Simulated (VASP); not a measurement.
Set up this calculation in VASP 6.6.1, as the native input.

```yaml
Task: single point
Functional: PBE
Potentials_or_basis: VASP PAW PBE potentials, release 64 (Ga_d, As)
Cutoff: 500 eV
k_mesh: 1 × 1 × 1
Occupations: gaussian, width 0.01 eV
Spin: no spin polarisation
Dipole_correction: no
Further_INCAR_settings: LREAL = Auto; ALGO = Normal; EDIFF = 1e-06; NBANDS = 166
```

The structure of GaAs lies in POSCAR:

```
GaAs
1.0
   -5.6649742041      5.6649742041     -5.6649742041
    5.6649742041      5.6649742041      5.6649742041
    5.6649742041     -5.6649742041     -5.6649742041
Ga As
16 16
Direct
    0.0000000000      0.0000000000      0.0000000000
    0.0000000000      0.2500000000      0.7500000000
    0.0000000000      0.5000000000      0.5000000000
    0.0000000000      0.7500000000      0.2500000000
    0.2500000000      0.0000000000      0.7500000000
    0.2500000000      0.2500000000      0.5000000000
    0.2500000000      0.5000000000      0.2500000000
    0.2500000000      0.7500000000      0.0000000000
    0.5000000000      0.0000000000      0.5000000000
    0.5000000000      0.2500000000      0.2500000000
    0.5000000000      0.5000000000      0.0000000000
    0.5000000000      0.7500000000      0.7500000000
    0.7500000000      0.0000000000      0.2500000000
    0.7500000000      0.2500000000      0.0000000000
    0.7500000000      0.5000000000      0.7500000000
    0.7500000000      0.7500000000      0.5000000000
    0.0000000000      0.0000000000      0.7500000000
    0.0000000000      0.2500000000      0.5000000000
    0.0000000000      0.5000000000      0.2500000000
    0.0000000000      0.7500000000      0.0000000000
    0.2500000000      0.0000000000      0.5000000000
    0.2500000000      0.2500000000      0.2500000000
    0.2500000000      0.5000000000      0.0000000000
    0.2500000000      0.7500000000      0.7500000000
    0.5000000000      0.0000000000      0.2500000000
    0.5000000000      0.2500000000      0.0000000000
    0.5000000000      0.5000000000      0.7500000000
    0.5000000000      0.7500000000      0.5000000000
    0.7500000000      0.0000000000      0.0000000000
    0.7500000000      0.2500000000      0.7500000000
    0.7500000000      0.5000000000      0.5000000000
    0.7500000000      0.7500000000      0.2500000000
```

These files were run (other wordings do the same):

INCAR

```
SYSTEM = GaAs
ALGO = Normal ; EDIFF = 1E-6
ENCUT = 500 ; GGA = PE
GGA_COMPAT = .False. ; ISIF = 2
ISMEAR = 0 ; LASPH = .True.
LCHARG = .False. ; LREAL = Auto
LWAVE = .False. ; NBANDS = 166
NELM = 120 ; PREC = Accurate
SIGMA = 0.01
```

KPOINTS

```
k-points
0
Gamma
  1 1 1
  0 0 0
```

Potentials or basis: VASP PAW PBE potentials, release 64 (Ga_d, As).

The run is started by

```console
$ cat potpaw_PBE.64/Ga_d/POTCAR potpaw_PBE.64/As/POTCAR > POTCAR
$ mpirun -np 1 vasp_gam > vasp.out
```

Results of the run:

- Pressure: 3.2 GPa

Caveat: the k points lie up to 0.78 Å⁻¹ apart.

It took 4.3 min on 1 thread of Intel Xeon 8259CL, on a shared host, peak memory 0.71 GiB.
